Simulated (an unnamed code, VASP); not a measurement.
**Pt: VASP beside the unnamed code**

```
CELL_PARAMETERS angstrom
0.00000 1.94743 1.94743
1.94743 0.00000 1.94743
1.94743 1.94743 0.00000
ATOMIC_POSITIONS crystal
Pt 0.00000 0.00000 0.00000
```

Alike in both runs: task single point; functional LDA; k mesh 14 × 14 × 14; occupations fermi-dirac, width 0.1 eV; no spin polarisation.

|  | VASP | unnamed code |
| --- | --- | --- |
| version | VASP 6.6.1 | unnamed code |
| potentials or method | VASP PAW LDA potentials, release 64 (Pt), cutoff 520 eV | plane waves (420 eV) with PAW, scalar-relativistic |
| valence electrons in the cell | 10 | 18 |

```csv
,VASP,unnamed code,unnamed code less VASP
pressure (GPa),0.8,0.0,-0.76
```

LDA's correlation is that of Perdew and Zunger in VASP and of Perdew and Wang (1992) in the unnamed code. VASP's potentials hold 10 valence electrons a cell and the unnamed code's 18, so a difference there can come from the potentials and not from the codes.

Spin-orbit coupling is off throughout.

Cost of the runs:

|  | VASP | unnamed code |
| --- | --- | --- |
| wall time | not given | 0.62 s |
| run on | 1 core | 2 threads |
| processor | Intel Xeon Platinum 8559C (Emerald Rapids) | Arm Neoverse V2 |
| launch command | `mpirun -np 1 vasp_std > vasp.out` | `dft run input.yaml --threads 2 --pin off --max-ram 5120MiB --backend cpu --events-out ev --progress --plain --runs-dir out` |

Each run was timed once on a host shared with other jobs, which can slow it. A time includes anything else that the run computed. The unnamed code was a development build.
